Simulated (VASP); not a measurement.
# Rh (P6/mmm) in VASP: further runs, part 2 of 2

VASP 6.6.1. Earlier steps stand in the parts before.

**3. Single point, PBE**

This run uses another cell than the first one, of 16.01 Å³/atom.

File INCAR:

```
PREC = Accurate
ENCUT = 520
EDIFF = 1E-7
ISMEAR = 0
SIGMA = 0.1
LREAL = F
LASPH = T
NELM = 60
ALGO = Fast
ISIF = 2
LWAVE = F
LCHARG = F
GGA = PE
NBANDS = 30
```

File KPOINTS:

```
Automatic mesh
0
Gamma
  6 6 6
```

File POSCAR:

```
Rh
1.0
    4.4895314866      0.0000000000      0.0000000000
   -2.2447657433      3.8880483185      0.0000000000
    0.0000000000      0.0000000000      2.7522779983
Rh
3
Direct
    0.0000000000      0.0000000000      0.0000000000
    0.3333333333      0.6666666667      0.5000000000
    0.6666666667      0.3333333333      0.5000000000
```

Potentials or basis: VASP PAW PBE potentials, release 64 (Rh_pv).

Run with:

```sh
$ cat potpaw_PBE.64/Rh_pv/POTCAR > POTCAR
$ mpirun -np 1 vasp_std > vasp.out
```

OUTCAR:

```text
PREC = Accurate
   ENCUT = 520
   EDIFF = 1E-7
   ISMEAR = 0
   LREAL = F
   LASPH = T
   NELM = 60
   ISIF = 2
   GGA = PE

 ion  position               nearest neighbor table
   1  0.000  0.000  0.000-   2 2.93   3 2.93   2 2.93   3 2.93   3 2.93   3 2.93   2 2.93   2 2.93
                             3 2.93   3 2.93   2 2.93   2 2.93
   2  0.333  0.667  0.500-   3 2.59   3 2.59   3 2.59   1 2.93   1 2.93   1 2.93   1 2.93   1 2.93
                             1 2.93
   3  0.667  0.333  0.500-   2 2.59   2 2.59   2 2.59   1 2.93   1 2.93   1 2.93   1 2.93   1 2.93
                             1 2.93

  LATTYP: Found a hexagonal cell.
 ALAT       =     4.4895314866
 C/A-ratio  =     0.6130434783

  Lattice vectors:

 A1 = (   4.4895314866,   0.0000000000,   0.0000000000)
 A2 = (  -2.2447657433,   3.8880483185,   0.0000000000)
 A3 = (   0.0000000000,   0.0000000000,   2.7522779983)

Analysis of symmetry for initial positions (statically):
=====================================================================
 Subroutine PRICEL returns:
 Original cell was already a primitive cell.

 Routine SETGRP: Setting up the symmetry group for a
 hexagonal supercell.

 Subroutine GETGRP returns: Found 24 space group operations
 (whereof 24 operations were pure point group operations)
 out of a pool of 24 trial point group operations.

The static configuration has the point symmetry D_6h.

Analysis of symmetry for dynamics (positions and initial velocities):
=====================================================================
 Subroutine PRICEL returns:
 Original cell was already a primitive cell.

 Routine SETGRP: Setting up the symmetry group for a
 hexagonal supercell.

 Subroutine GETGRP returns: Found 24 space group operations
 (whereof 24 operations were pure point group operations)
 out of a pool of 24 trial point group operations.

[... 119 lines left out ...]
   IALGO  =     68    algorithm
   IMIX   =      4    mixing-type and parameters
     AMIX     =   0.40;   BMIX     =  1.00
     AMIX_MAG =   1.60;   BMIX_MAG =  1.00
  volume/ion in A,a.u.               =      16.01       108.07
  Fermi-wavevector in a.u.,A,eV,Ry     =   1.601784  3.026933 34.908640  2.565713
  Thomas-Fermi vector in A             =   2.698708
   LORBIT       =      0    0 simple, 1 ext, 2 COOP (PROOUT), +10 PAW based schemes
   GGA     = PE    functional components
   LHFCALC =     F    Hartree Fock is set to
   AEXX    =    0.0000 exact exchange contribution
   IVDW    =     0    specifies the selected vdW correction
   LEPSILON=     F    determine dielectric tensor
   LRPA    =     F    only Hartree local field effects (RPA)
 non-spin polarized calculation
 RMM-DIIS sequential band-by-band and
 Gauss-broadening in eV      SIGMA  =   0.10
  energy-cutoff  :      520.00
  volume of cell :       48.04
 maximum number of plane-waves:      1311
 NGX is ok and might be reduce to    36

 number of electron      45.0000013 magnetization

 Free energy of the ion-electron system (eV)
  ---------------------------------------------------
  ext. energy  EPLUGINS =         0.00000000
  ---------------------------------------------------
  free energy    TOTEN  =       -20.73453757 eV

  energy without entropy =      -20.69701713  energy(sigma->0) =      -20.71577735

 E-fermi :   9.3152     XC(G=0): -13.0535

 val. band max:        9.3011589901   @ k =   0.3333   0.1667   0.1667
 cond. band min:       9.3188403859   @ k =   0.1667   0.1667   0.3333
 fundamental gap:      0.0176813958
 Fermi energy:         9.3151551992

 k-point     1 :       0.0000    0.0000    0.0000
  band No.  band energies     occupation
      1     -37.2740      2.00000
      2     -37.2740      2.00000
      3     -36.9882      2.00000
      4     -36.9882      2.00000
      5     -36.7897      2.00000
      6     -36.7648      2.00000
[... 781 lines left out ...]
     29      18.5646      0.00000
     30      18.6647      0.00000

 [... further k-points ...]

------------------------ aborting loop because EDIFF is reached ----------------------------------------

  FORCE on cell =-STRESS in cart. coord.  units (eV):
  Direction    XX          YY          ZZ          XY          YZ          ZX
  --------------------------------------------------------------------------------------
  -------------------------------------------------------------------------------------
  Total       -6.1088283     -6.1088283     -4.6962266      0.0000000     -0.0000000      0.0000000
  in kB     -203.7246255   -203.7246256   -156.6154687      0.0000000     -0.0000000      0.0000000
  external PRESSURE =    -188.0215733 kB  Pullay stress =       0.0000000 kB

 VOLUME and BASIS-vectors are now :
 -----------------------------------------------------------------------------
  energy-cutoff  :      520.00
  volume of cell :       48.04
      direct lattice vectors                 reciprocal lattice vectors
     4.489531487  0.000000000  0.000000000     0.222740391  0.128599225  0.000000000
    -2.244765743  3.888048319  0.000000000     0.000000000  0.257198450  0.000000000
     0.000000000  0.000000000  2.752277998     0.000000000  0.000000000  0.363335390

 POSITION                                       TOTAL-FORCE (eV/Angst)
 -----------------------------------------------------------------------------------
      0.00000      0.00000      0.00000        -0.000000      0.000000     -0.000000
     -0.00000      2.59203      1.37614        -0.000000      0.000000      0.000000
      2.24477      1.29602      1.37614         0.000000     -0.000000     -0.000000
 -----------------------------------------------------------------------------------
    total drift:                                0.000000      0.000000     -0.000000

  FREE ENERGIE OF THE ION-ELECTRON SYSTEM (eV)
  ---------------------------------------------------
  free  energy   TOTEN  =       -20.7345375746 eV

  energy  without entropy=      -20.6970171342  energy(sigma->0) =      -20.71577735
```

OSZICAR:

```text
N       E                     dE             d eps       ncg     rms          rms(c)
DAV:   1     0.540303850885E+03    0.54030E+03   -0.27499E+04  1696   0.167E+03
DAV:   2    -0.702498675072E+01   -0.54733E+03   -0.53188E+03  1776   0.523E+02
DAV:   3    -0.219766247330E+02   -0.14952E+02   -0.14601E+02  1848   0.950E+01
DAV:   4    -0.221249168073E+02   -0.14829E+00   -0.14813E+00  1856   0.920E+00
DAV:   5    -0.221270950148E+02   -0.21782E-02   -0.21782E-02  1860   0.122E+00    0.126E+01
RMM:   6    -0.207809077866E+02    0.13462E+01   -0.42897E+00  1685   0.149E+01    0.460E+00
RMM:   7    -0.214620603023E+02   -0.68115E+00   -0.61408E-01  1690   0.475E+00    0.104E+01
RMM:   8    -0.207410554052E+02    0.72100E+00   -0.31157E-01  1693   0.372E+00    0.202E+00
RMM:   9    -0.207345579789E+02    0.64974E-02   -0.19459E-02  1776   0.108E+00    0.257E-01
RMM:  10    -0.207344722282E+02    0.85751E-04   -0.26825E-03  1830   0.365E-01    0.583E-02
RMM:  11    -0.207345400344E+02   -0.67806E-04   -0.47482E-04  1916   0.170E-01    0.361E-02
RMM:  12    -0.207345329594E+02    0.70750E-05   -0.12039E-04  1888   0.873E-02    0.117E-02
RMM:  13    -0.207345377118E+02   -0.47524E-05   -0.41525E-05  1984   0.511E-02    0.676E-03
RMM:  14    -0.207345373117E+02    0.40012E-06   -0.11396E-05  2096   0.251E-02    0.339E-03
RMM:  15    -0.207345377140E+02   -0.40230E-06   -0.20898E-06  1933   0.123E-02    0.283E-03
RMM:  16    -0.207345375034E+02    0.21063E-06   -0.62001E-07  1569   0.734E-03    0.485E-04
RMM:  17    -0.207345375746E+02   -0.71207E-07   -0.17831E-07   989   0.379E-03
   1 F= -.20734538E+02 E0= -.20715777E+02  d E =-.375204E-01
```

Run time: 21 s. Hardware: 1 thread of Intel Xeon 6975P-C (Granite Rapids), shared host; peak memory 0.17 GiB.

What came out:

```
Free energy            : -20.7345 eV
Pressure               : -18.8 GPa
Band gap on the k mesh : zero (an odd number of electrons rules out a gap without spin polarisation)
```

Stress tensor (GPa, compression positive):
```
-20.37   0.00   0.00
  0.00 -20.37   0.00
  0.00   0.00 -15.66
```

Caveat: the k points lie up to 0.38 Å⁻¹ apart, too coarse for converged energies and pressures of a metal.

The gap in the log of VASP goes by the Fermi energy; the results here count the filled bands.